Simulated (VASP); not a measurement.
# Na (P2_1/m) in VASP: a series of runs, part 2 of 2

VASP 6.6.1. The steps go on from the part before.

**4. Single point, LDA (atoms displaced along a vibrational mode, the cell strained)**

The input, INCAR:

```
SYSTEM = Na
ALGO = Fast
EDIFF = 1E-6
ENCUT = 520
ISIF = 2
ISMEAR = 0
LASPH = .True.
LCHARG = .True.
LELF = .True.
LREAL = .False.
LVHAR = .True.
LWAVE = .False.
NBANDS = 14
NELM = 80
PREC = Accurate
SIGMA = 0.15
```

The input, KPOINTS:

```
k-points
0
Gamma
  15 15 8
  0 0 0
```

The input, POSCAR:

```
Na
1.0
    3.6691389303      0.0000000000      0.0000000000
   -1.8345694652      3.1775675237      0.0000000000
    0.0000000000      0.0000000000      5.8981745703
Na
2
Direct
    0.2689032601      0.6666666667      0.2500000000
    0.7310967399      0.3333333333      0.7500000000
```

Potentials or basis: VASP PAW LDA potentials, release 64 (Na_pv).

On the command line:

```
$ cat potpaw_LDA.64/Na_pv/POTCAR > POTCAR
$ mpirun -np 1 vasp_std > vasp.out
```

OUTCAR:

```text
SYSTEM = Na
   EDIFF = 1E-6
   ENCUT = 520
   ISIF = 2
   ISMEAR = 0
   LASPH = .True.
   LREAL = .False.
   NELM = 80
   PREC = Accurate

 ion  position               nearest neighbor table
   1  0.269  0.667  0.250-
   2  0.731  0.333  0.750-

  LATTYP: Found a hexagonal cell.
 ALAT       =     3.6691389303
 C/A-ratio  =     1.6075091956

  Lattice vectors:

 A1 = (   3.6691389303,   0.0000000000,   0.0000000000)
 A2 = (  -1.8345694652,   3.1775675237,   0.0000000000)
 A3 = (   0.0000000000,   0.0000000000,   5.8981745703)

Analysis of symmetry for initial positions (statically):
=====================================================================
 Subroutine PRICEL returns:
 Original cell was already a primitive cell.

 Routine SETGRP: Setting up the symmetry group for a
 hexagonal supercell.

 Subroutine GETGRP returns: Found  4 space group operations
 (whereof  2 operations were pure point group operations)
 out of a pool of 24 trial point group operations.

The static configuration has the point symmetry S_2 .
 The point group associated with its full space group is C_2h.

Analysis of symmetry for dynamics (positions and initial velocities):
=====================================================================
 Subroutine PRICEL returns:
 Original cell was already a primitive cell.

 Routine SETGRP: Setting up the symmetry group for a
 hexagonal supercell.

 Subroutine GETGRP returns: Found  4 space group operations
 (whereof  2 operations were pure point group operations)
 out of a pool of 24 trial point group operations.

The dynamic configuration has the point symmetry S_2 .
 The point group associated with its full space group is C_2h.

 Subroutine INISYM returns: Found  4 space group operations
 (whereof  2 operations are pure point group operations),
 and found     1 'primitive' translations

----------------------------------------------------------------------------------------

                                     Primitive cell

  volume of cell :      68.7664

  direct lattice vectors                    reciprocal lattice vectors
     3.669138930  0.000000000  0.000000000     0.272543509  0.157353068  0.000000000
    -1.834569465  3.177567524  0.000000000     0.000000000  0.314706137  0.000000000
     0.000000000  0.000000000  5.898174570     0.000000000  0.000000000  0.169543981

  length of vectors
     3.669138930  3.669138930  5.898174570     0.314706137  0.314706137  0.169543981

  position of ions in fractional coordinates (direct lattice)
     0.268903260  0.666666667  0.250000000
     0.731096740  0.333333333  0.750000000

  ion indices of the primitive-cell ions
   primitive index   ion index
                 1           1
                 2           2

----------------------------------------------------------------------------------------

 KPOINTS: k-points

Automatic generation of k-mesh.
 Grid dimensions read from file:
 generate k-points for:   15   15    8

 Generating k-lattice:

  Cartesian coordinates                     Fractional coordinates (reciprocal lattice)
     0.018169567  0.010490205  0.000000000     0.066666667  0.000000000  0.000000000
     0.000000000  0.020980409  0.000000000     0.000000000  0.066666667  0.000000000
[... 41 lines left out ...]
   number of dos      NEDOS =    301   number of ions     NIONS =      2
   total plane-waves  NPLWV =  37632
   dimension x,y,z NGX =    28 NGY =   28 NGZ =   48
   dimension x,y,z NGXF=    56 NGYF=   56 NGZF=   96
   ions per type =               2
   NGX,Y,Z   is equivalent  to a cutoff of  12.69, 12.69, 13.53 a.u.
   NGXF,Y,Z  is equivalent  to a cutoff of  25.37, 25.37, 27.06 a.u.
 SYSTEM =  Na
   PREC   = accura    normal or accurate (medium, high low for compatibility)
   ISTART =      0    job   : 0-new  1-cont  2-samecut
   ICHARG =      2    charge: 1-file 2-atom 10-const
   ISPIN  =      1    spin polarized calculation?
   LNONCOLLINEAR =      F non collinear calculations
   LSORBIT =      F    spin-orbit coupling
   LASPH  =      T    aspherical Exc in radial PAW
   ENCUT  =  520.0 eV  38.22 Ry    6.18 a.u.   6.82  6.82 10.97*2*pi/ulx,y,z
   NELM   =     80;   NELMIN=  2; NELMDL= -5     # of ELM steps
   EDIFF  = 0.1E-05   stopping-criterion for ELM
   LREAL  =      F    real-space projection
   EDIFFG = 0.1E-04   stopping-criterion for IOM
   NSW    =      0    number of steps for IOM
   IBRION =     -1    ionic relax: 0-MD 1-quasi-New 2-CG
   NFREE  =      0    steps in history (QN), initial steepest desc. (CG)
   ISIF   =      2    stress and relaxation
   ISYM   =      2    0-nonsym 1-usesym 2-fastsym
   POTIM  = 0.5000    time-step for ionic-motion
   TEBEG  =    0.0;   TEEND  =   0.0 temperature during run
   PSTRESS=    0.0 pullay stress
   NELECT =      14.0000    total number of electrons
   NUPDOWN=      -1.0000    fix difference up-down
   EMIN   =  10.00;   EMAX   =-10.00  energy-range for DOS
   EFERMI =   0.00;   METHOD = LEGACY
   ISMEAR =     0;   SIGMA  =   0.15  broadening in eV -4-tet -1-fermi 0-gaus
   EFERMI_NEDOS =   21; number of points for ismear=-14 and -15
   IALGO  =     68    algorithm
   IMIX   =      4    mixing-type and parameters
     AMIX     =   0.40;   BMIX     =  1.00
     AMIX_MAG =   1.60;   BMIX_MAG =  1.00
  volume/ion in A,a.u.               =      34.38       232.03
  Fermi-wavevector in a.u.,A,eV,Ry     =   0.963072  1.819942 12.619502  0.927507
  Thomas-Fermi vector in A             =   2.092586
   LORBIT       =      0    0 simple, 1 ext, 2 COOP (PROOUT), +10 PAW based schemes
   GGA     = CA    functional components
   LHFCALC =     F    Hartree Fock is set to
   AEXX    =    0.0000 exact exchange contribution
   IVDW    =     0    specifies the selected vdW correction
   LEPSILON=     F    determine dielectric tensor
   LRPA    =     F    only Hartree local field effects (RPA)
 non-spin polarized calculation
 RMM-DIIS sequential band-by-band and
 Gauss-broadening in eV      SIGMA  =   0.15
  energy-cutoff  :      520.00
  volume of cell :       68.77
 maximum number of plane-waves:      1870
   NGX = 13   NGY = 13   NGZ = 21

 number of electron      14.0000003 magnetization

 Free energy of the ion-electron system (eV)
  ---------------------------------------------------
  ext. energy  EPLUGINS =         0.00000000
  ---------------------------------------------------
  free energy    TOTEN  =        -2.89615263 eV

  energy without entropy =       -2.88448843  energy(sigma->0) =       -2.89032053

 E-fermi :   0.3888     XC(G=0):  -6.9413

 val. band max:        0.3882760231   @ k =   0.4000   0.0667   0.3750
 cond. band min:       0.3889106734   @ k =   0.4667  -0.0667  -0.3750
 fundamental gap:      0.0006346503
 Fermi energy:         0.3887729019

 k-point     1 :       0.0000    0.0000    0.0000
  band No.  band energies     occupation
      1     -24.5699      2.00000
      2     -24.5272      2.00000
      3     -24.5153      2.00000
      4     -24.5151      2.00000
      5     -24.5149      2.00000
      6     -24.5145      2.00000
      7      -3.0676      2.00000
      8       1.0374      0.00000
      9       1.4720      0.00000
     10      10.5597      0.00000
     11      10.6994      0.00000
     12      10.8094      0.00000
     13      11.0583      0.00000
     14      11.4832      0.00000
[... 377 lines left out ...]
      1     -24.5684      2.00000
      2     -24.5286      2.00000
      3     -24.5196      2.00000
      4     -24.5189      2.00000
      5     -24.5159      2.00000
      6     -24.5149      2.00000
      7      -2.8618      2.00000
      8       1.2171      0.00000
      9       1.6725      0.00000
     10       8.4582      0.00000
     11       8.6487      0.00000
     12      11.0271      0.00000
     13      11.5316      0.00000
     14      12.1488      0.00000

 [... further k-points ...]

------------------------ aborting loop because EDIFF is reached ----------------------------------------

  FORCE on cell =-STRESS in cart. coord.  units (eV):
  Direction    XX          YY          ZZ          XY          YZ          ZX
  --------------------------------------------------------------------------------------
  -------------------------------------------------------------------------------------
  Total       -0.1868708     -0.1434355     -0.0021634      0.1649721      0.0000000      0.0000000
  in kB       -4.3538709     -3.3418793     -0.0504054      3.8436557      0.0000000      0.0000000
  external PRESSURE =      -2.5820519 kB  Pullay stress =       0.0000000 kB

 VOLUME and BASIS-vectors are now :
 -----------------------------------------------------------------------------
  energy-cutoff  :      520.00
  volume of cell :       68.77
      direct lattice vectors                 reciprocal lattice vectors
     3.669138930  0.000000000  0.000000000     0.272543509  0.157353068  0.000000000
    -1.834569465  3.177567524  0.000000000     0.000000000  0.314706137  0.000000000
     0.000000000  0.000000000  5.898174570     0.000000000  0.000000000  0.169543981

 POSITION                                       TOTAL-FORCE (eV/Angst)
 -----------------------------------------------------------------------------------
     -0.23640      2.11838      1.47454         0.062125      0.027265      0.000000
      2.07097      1.05919      4.42363        -0.062125     -0.027265      0.000000
 -----------------------------------------------------------------------------------
    total drift:                               -0.000000      0.000000     -0.000000

  FREE ENERGIE OF THE ION-ELECTRON SYSTEM (eV)
  ---------------------------------------------------
  free  energy   TOTEN  =        -2.8961526328 eV

  energy  without entropy=       -2.8844884342  energy(sigma->0) =       -2.89032053
```

stdout:

```text
POSCAR found type information on POSCAR Na
 POSCAR found :  1 types and       2 ions
 scaLAPACK will be used
 LDA part: xc-table for (Slater(with rela. corr.)+CA(PZ))
 , standard interpolation
 POSCAR, INCAR and KPOINTS ok, starting setup
 FFT: planning ... GRIDC
 FFT: planning ... GRID_SOFT
 FFT: planning ... GRID
 WAVECAR not read
 entering main loop
```

Wall time 2.5 min (1 thread of Intel Xeon 6975P-C (Granite Rapids), shared host); peak memory 0.46 GiB.

Results:

- Free energy: -2.8962 eV
- Pressure: -0.3 GPa
- Largest force: 0.068 eV/Å
- Band gap on the k mesh: zero (bands 7 and 8 overlap by 4.48 eV)

Forces in eV/Å, atoms in the order of the input:
```
Na   0.062  0.027  0.000
Na  -0.062 -0.027  0.000
```

Stress tensor (GPa, compression positive):
```
-0.44  0.38  0.00
 0.38 -0.33  0.00
 0.00  0.00 -0.01
```

Caveat: the cell differs from its parent crystal (atoms displaced along a vibrational mode, the cell strained).

**5. Overview**

```csv
cell,further INCAR settings,gap on the mesh (eV),pressure (GPa),largest force (eV/Å)
"a = 3.621, b = 3.621, c = 5.898 Å, angles 90.0, 90.0, 120.0°, 2 atoms, atomic positions A",ALGO = Fast; EDIFF = 1e-07; NBANDS = 14,none,0.0,0.12
"a = 3.669, b = 3.669, c = 5.898 Å, angles 90.0, 90.0, 120.0°, 2 atoms, atomic positions B",ALGO = Fast; EDIFF = 1e-06; NBANDS = 14,none,-0.1,0.17
"a = 3.669, b = 3.669, c = 5.898 Å, angles 90.0, 90.0, 120.0°, 2 atoms, atomic positions C",ALGO = Fast; EDIFF = 1e-06; NBANDS = 14,none,-0.3,0.07
```

Alike in all rows: task single point; level LDA; potentials or basis VASP PAW LDA potentials, release 64 (Na_pv); no spin polarisation; k mesh 15 × 15 × 8; cutoff (eV) 520; smearing gaussian 0.15 eV.

Absolute energies hang on the potentials; compare differences alone.
